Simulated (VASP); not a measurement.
# Ir (Fm-3m) in VASP: elastic constants with LDA

Aim: the elastic constants of Ir with LDA.

All numbers are computed with VASP 6.6.1; they aren't measurements. Logs are shortened: lines on timing, memory, paths and dates and some standing lists are left out, and cuts for length are marked.

## (1) The cell of the first run

Symmetry: Fm-3m, No. 225, cubic system. Conventional cell: a = 3.792 Å, b = 3.792 Å, c = 3.792 Å, α = 90.00°, β = 90.00°, γ = 90.00°. Within 3.5 Å of Ir (site symmetry m-3m) lie 12 Ir at 2.68 Å.

## (2) Elastic constants, LDA

Contents of INCAR:

```
SYSTEM = Ir
ALGO = Normal
EDIFF = 1E-8
ENCUT = 600
GGA = CA
IBRION = 6
ISIF = 3
ISMEAR = -1
LASPH = .TRUE.
LCHARG = .FALSE.
LREAL = .FALSE.
LWAVE = .FALSE.
NELM = 60
NFREE = 2
NSW = 1
POTIM = 0.015
PREC = Accurate
SIGMA = 0.15
```

Contents of KPOINTS:

```
k-points
0
G
  20 20 20
  0 0 0
```

Contents of POSCAR:

```
Ir
1.0
    0.0000000000      1.8958263507      1.8958263507
    1.8958263507      0.0000000000      1.8958263507
    1.8958263507      1.8958263507      0.0000000000
Ir
1
Direct
    0.0000000000      0.0000000000      0.0000000000
```

Potentials or basis: VASP PAW LDA potentials, release 64 (Ir).

Run with:

```console
$ cat potpaw_LDA.64/Ir/POTCAR > POTCAR
$ mpirun -np 1 vasp_std > vasp.out
```

OUTCAR:

```text
SYSTEM = Ir
   EDIFF = 1E-8
   ENCUT = 600
   GGA = CA
   IBRION = 6
   ISIF = 3
   ISMEAR = -1
   LASPH = .TRUE.
   LREAL = .FALSE.
   NELM = 60
   NFREE = 2
   NSW = 1
   POTIM = 0.015
   PREC = Accurate

 ion  position               nearest neighbor table
   1  0.000  0.000  0.000-

  LATTYP: Found a face centered cubic cell.
 ALAT       =     3.7916527014

  Lattice vectors:

 A1 = (   0.0000000000,   1.8958263507,   1.8958263507)
 A2 = (   1.8958263507,   0.0000000000,   1.8958263507)
 A3 = (   1.8958263507,   1.8958263507,   0.0000000000)

Analysis of symmetry for initial positions (statically):
=====================================================================
 Subroutine PRICEL returns:
 Original cell was already a primitive cell.

 Routine SETGRP: Setting up the symmetry group for a
 face centered cubic supercell.

 Subroutine GETGRP returns: Found 48 space group operations
 (whereof 48 operations were pure point group operations)
 out of a pool of 48 trial point group operations.

The static configuration has the point symmetry O_h .

Analysis of symmetry for dynamics (positions and initial velocities):
=====================================================================
 Subroutine PRICEL returns:
 Original cell was already a primitive cell.

 Routine SETGRP: Setting up the symmetry group for a
 face centered cubic supercell.

 Subroutine GETGRP returns: Found 48 space group operations
 (whereof 48 operations were pure point group operations)
 out of a pool of 48 trial point group operations.

The dynamic configuration has the point symmetry O_h .

 Subroutine INISYM returns: Found 48 space group operations
 (whereof 48 operations are pure point group operations),
 and found     1 'primitive' translations

----------------------------------------------------------------------------------------

                                     Primitive cell

  volume of cell :      13.6278

  direct lattice vectors                    reciprocal lattice vectors
     0.000000000  1.895826351  1.895826351    -0.263737235  0.263737235  0.263737235
     1.895826351  0.000000000  1.895826351     0.263737235 -0.263737235  0.263737235
     1.895826351  1.895826351  0.000000000     0.263737235  0.263737235 -0.263737235

  length of vectors
     2.681103337  2.681103337  2.681103337     0.456806291  0.456806291  0.456806291

  position of ions in fractional coordinates (direct lattice)
     0.000000000  0.000000000  0.000000000

  ion indices of the primitive-cell ions
   primitive index   ion index
                 1           1

----------------------------------------------------------------------------------------

 KPOINTS: k-points

Automatic generation of k-mesh.
 Grid dimensions read from file:
 generate k-points for:   20   20   20

 Generating k-lattice:

  Cartesian coordinates                     Fractional coordinates (reciprocal lattice)
    -0.013186862  0.013186862  0.013186862     0.050000000  0.000000000  0.000000000
     0.013186862 -0.013186862  0.013186862     0.000000000  0.050000000  0.000000000
     0.013186862  0.013186862 -0.013186862     0.000000000  0.000000000  0.050000000

  Length of vectors
     0.022840315  0.022840315  0.022840315

  Shift w.r.t. Gamma in fractional coordinates (k-lattice)
     0.000000000  0.000000000  0.000000000

 Subroutine IBZKPT returns following result:
 ===========================================

 Found    256 irreducible k-points:

 Following reciprocal coordinates:
            Coordinates               Weight
  0.000000  0.000000  0.000000      1.000000
  0.050000  0.000000  0.000000      8.000000
  0.100000  0.000000  0.000000      8.000000
  0.150000  0.000000  0.000000      8.000000
  0.200000  0.000000  0.000000      8.000000
  0.250000  0.000000  0.000000      8.000000
[... 16 lines left out ...]
 -0.400000  0.050000  0.000000     24.000000
 -0.350000  0.050000  0.000000     24.000000
 [... further k-points ...]
   k-points           NKPTS =    256   k-points in BZ     NKDIM =    256   number of bands    NBANDS=      8
   number of dos      NEDOS =    301   number of ions     NIONS =      1
   total plane-waves  NPLWV =  13824
[... 17 lines left out ...]
   EDIFFG = 0.1E-06   stopping-criterion for IOM
   NSW    =     49    number of steps for IOM
   IBRION =      6    ionic relax: 0-MD 1-quasi-New 2-CG
   NFREE  =      2    steps in history (QN), initial steepest desc. (CG)
   ISIF   =      3    stress and relaxation
   ISYM   =      2    0-nonsym 1-usesym 2-fastsym
   POTIM  = 0.0150    time-step for ionic-motion
   TEBEG  =    0.0;   TEEND  =   0.0 temperature during run
   PSTRESS=    0.0 pullay stress
   NELECT =       9.0000    total number of electrons
   NUPDOWN=      -1.0000    fix difference up-down
   EMIN   =  10.00;   EMAX   =-10.00  energy-range for DOS
   EFERMI =   0.00;   METHOD = LEGACY
   ISMEAR =    -1;   SIGMA  =   0.15  broadening in eV -4-tet -1-fermi 0-gaus
   EFERMI_NEDOS =   21; number of points for ismear=-14 and -15
   IALGO  =     38    algorithm
   IMIX   =      4    mixing-type and parameters
     AMIX     =   0.40;   BMIX     =  1.00
     AMIX_MAG =   1.60;   BMIX_MAG =  1.00
  volume/ion in A,a.u.               =      13.63        91.96
  Fermi-wavevector in a.u.,A,eV,Ry     =   1.425653  2.694093 27.653651  2.032486
  Thomas-Fermi vector in A             =   2.546014
   LORBIT       =      0    0 simple, 1 ext, 2 COOP (PROOUT), +10 PAW based schemes
   GGA     = CA    functional components
   LHFCALC =     F    Hartree Fock is set to
   AEXX    =    0.0000 exact exchange contribution
   IVDW    =     0    specifies the selected vdW correction
   LEPSILON=     F    determine dielectric tensor
   LRPA    =     F    only Hartree local field effects (RPA)
 finite differences with symmetry
 non-spin polarized calculation
  energy-cutoff  :      600.00
  volume of cell :       13.63
 maximum number of plane-waves:       471
 NGX is ok and might be reduce to    24
   NGX = 11   NGY = 11   NGZ = 11

--------------------------------------- Ionic step        1  -------------------------------------------

 number of electron       9.0000000 magnetization

 Free energy of the ion-electron system (eV)
  ---------------------------------------------------
  ext. energy  EPLUGINS =         0.00000000
  ---------------------------------------------------
  free energy    TOTEN  =       -10.34993735 eV

  energy without entropy =      -10.28661252  energy(sigma->0) =      -10.31827494

------------------------ aborting loop because EDIFF is reached ----------------------------------------

  FORCE on cell =-STRESS in cart. coord.  units (eV):
  Direction    XX          YY          ZZ          XY          YZ          ZX
  --------------------------------------------------------------------------------------
  -------------------------------------------------------------------------------------
  Total        0.8426180      0.8426180      0.8426180     -0.0000000     -0.0000000      0.0000000
  in kB       99.0639514     99.0639514     99.0639514     -0.0000000     -0.0000000      0.0000000
  external PRESSURE =      99.0639514 kB  Pullay stress =       0.0000000 kB
[... 86 lines left out ...]
  FREE ENERGIE OF THE ION-ELECTRON SYSTEM (eV)
  ---------------------------------------------------
  free  energy   TOTEN  =       -10.3301324727 eV

  energy  without entropy=      -10.2686385669  energy(sigma->0) =      -10.29938552

[... ionic steps 4 to 12 ...]

--------------------------------------- Ionic step       13  -------------------------------------------

 number of electron       9.0000000 magnetization

------------------------ aborting loop because EDIFF is reached ----------------------------------------
[... 65 lines left out ...]
--------------------------------------- Ionic step       15  -------------------------------------------

 number of electron       9.0000000 magnetization

 Free energy of the ion-electron system (eV)
  ---------------------------------------------------
  ext. energy  EPLUGINS =         0.00000000
  ---------------------------------------------------
  free energy    TOTEN  =       -10.34993739 eV

  energy without entropy =      -10.28661267  energy(sigma->0) =      -10.31827503

 E-fermi :  10.9466     XC(G=0): -14.3563

 val. band max:       10.9284750285   @ k =   0.3500   0.0000   0.0000
 cond. band min:      10.9467820413   @ k =   0.3000   0.2000   0.0000
 fundamental gap:      0.0183070129
 Fermi energy:        10.9465677886

 k-point     1 :       0.0000    0.0000    0.0000
  band No.  band energies     occupation
      1      -0.5297      2.00000
      2       6.8372      2.00000
      3       6.8372      2.00000
      4       6.8372      2.00000
      5       9.7279      1.99941
      6       9.7279      1.99941
      7      25.2435      0.00000
      8      31.0070      0.00000
[... 243 lines left out ...]
 k-point    24 :      -0.3500    0.0500    0.0000
  band No.  band energies     occupation
      1       2.5581      2.00000
      2       6.9107      2.00000
      3       7.0271      2.00000
      4       7.7861      2.00000
      5      10.7978      1.45880
      6      11.6412      0.01931
      7      21.5563      0.00000
      8      26.1262      0.00000

 [... further k-points ...]
[... 5 lines left out ...]
  --------------------------------------------------------------------------------------
  -------------------------------------------------------------------------------------
  Total        0.8425415      0.8425415      0.8425415      0.0000000      0.0000000      0.0000000
  in kB       99.0549579     99.0549579     99.0549579      0.0000000      0.0000000      0.0000000
  external PRESSURE =      99.0549579 kB  Pullay stress =       0.0000000 kB
[... 16 lines left out ...]
  FREE ENERGIE OF THE ION-ELECTRON SYSTEM (eV)
  ---------------------------------------------------
  free  energy   TOTEN  =       -10.3499373945 eV

  energy  without entropy=      -10.2866126707  energy(sigma->0) =      -10.31827503

 INTERNAL STRAIN TENSORS FROM STRAINED CELLS
 ============================================

 INTERNAL STRAIN TENSOR FOR ION    1 for displacements in x,y,z  (eV/Angst):
          X           Y           Z          XY          YZ          ZX
  --------------------------------------------------------------------------------
  x     0.00000    -0.00000    -0.00000     0.00000     0.00000    -0.00000
  y     0.00000     0.00000     0.00000    -0.00000     0.00000     0.00000
  z     0.00000     0.00000    -0.00000     0.00000     0.00000    -0.00000

 INTERNAL STRAIN TENSORS FROM DISPLACED ATOMS
 ============================================

 INTERNAL STRAIN TENSOR FOR ION    1 for displacements in x,y,z  (eV/Angst):
          X           Y           Z          XY          YZ          ZX
  --------------------------------------------------------------------------------
  x     0.00000     0.00000     0.00000     0.00000     0.00000     0.00000
  y     0.00000     0.00000     0.00000     0.00000     0.00000     0.00000
  z     0.00000     0.00000     0.00000     0.00000     0.00000     0.00000

 Eigenvectors and eigenvalues of the dynamical matrix
 ----------------------------------------------------

   1 f/i=    0.000000 THz     0.000000 2PiTHz    0.000000 cm-1     0.000000 meV
             X         Y         Z           dx          dy          dz
      0.000000  0.000000  0.000000     0.392707    0.919664    0.000000

   2 f/i=    0.000000 THz     0.000000 2PiTHz    0.000000 cm-1     0.000000 meV
             X         Y         Z           dx          dy          dz
      0.000000  0.000000  0.000000     0.000000    0.000000    1.000000

   3 f/i=    0.000000 THz     0.000000 2PiTHz    0.000000 cm-1     0.000000 meV
             X         Y         Z           dx          dy          dz
      0.000000  0.000000  0.000000    -0.919664    0.392707    0.000000

--------------------------------------------------------------------------------------------------------

 ELASTIC MODULI CONTR FROM IONIC RELAXATION (kBar)
 Direction    XX          YY          ZZ          XY          YZ          ZX
 --------------------------------------------------------------------------------
 XX           0.0000      0.0000      0.0000      0.0000      0.0000      0.0000
 YY           0.0000      0.0000      0.0000      0.0000      0.0000      0.0000
 ZZ           0.0000      0.0000      0.0000      0.0000      0.0000      0.0000
 XY           0.0000      0.0000      0.0000      0.0000      0.0000      0.0000
 YZ           0.0000      0.0000      0.0000      0.0000      0.0000      0.0000
 ZX           0.0000      0.0000      0.0000      0.0000      0.0000      0.0000
 --------------------------------------------------------------------------------

 TOTAL ELASTIC MODULI (kBar)
 Direction    XX          YY          ZZ          XY          YZ          ZX
 --------------------------------------------------------------------------------
 XX        7154.0243   3024.1664   3024.1664     -0.0000      0.0000     -0.0000
 YY        3024.1664   7154.0243   3024.1664      0.0000      0.0000      0.0000
 ZZ        3024.1664   3024.1664   7154.0243      0.0000      0.0000      0.0000
 XY          -0.0000      0.0000      0.0000   3135.7607     -0.0000      0.0000
 YZ           0.0000      0.0000      0.0000     -0.0000   3135.7607      0.0000
 ZX          -0.0000      0.0000      0.0000      0.0000      0.0000   3135.7607
 --------------------------------------------------------------------------------
```

It took 12 min on 1 thread of Intel Xeon Platinum 8375C at 2.90GHz (Ice Lake), shared host; peak memory 0.58 GiB.

What came out:

| Item | Value |
| --- | --- |
| Elastic constants C11, C12, C44 | 725, 312, 314 GPa |
| Voigt bulk modulus | 450 GPa |

Elastic tensor in Voigt notation (GPa, in the Cartesian axes of the cell as first typed):
```
725 312 312   0   0   0
312 725 312   0   0   0
312 312 725   0   0   0
  0   0   0 314   0   0
  0   0   0   0 314   0
  0   0   0   0   0 314
```

Clamped-ion elastic tensor (GPa):
```
725 312 312   0   0   0
312 725 312   0   0   0
312 312 725   0   0   0
  0   0   0 314   0   0
  0   0   0   0 314   0
  0   0   0   0   0 314
```

Pressure term: the cell is under a pressure of 9.9 GPa, the mean of the first three numbers on the first "in kB" line of OUTCAR. By the convention of its IBRION = 6 tables, VASP leaves the pressure out of the nine constants of the upper-left block (C11, C12, …, C33). The slopes of stress against strain, which give the moduli and decide stability, include it. So 9.9 GPa was added to those nine, and the others, such as C44, are unchanged. That makes C11 725 GPa in place of 715, and the Voigt bulk modulus 450 GPa in place of 440. The table in the OUTCAR excerpt is as VASP printed it.

Caveat: the cell is under stress, which shifts elastic constants; spin-orbit coupling is left out, which moves the levels of the heavy elements.
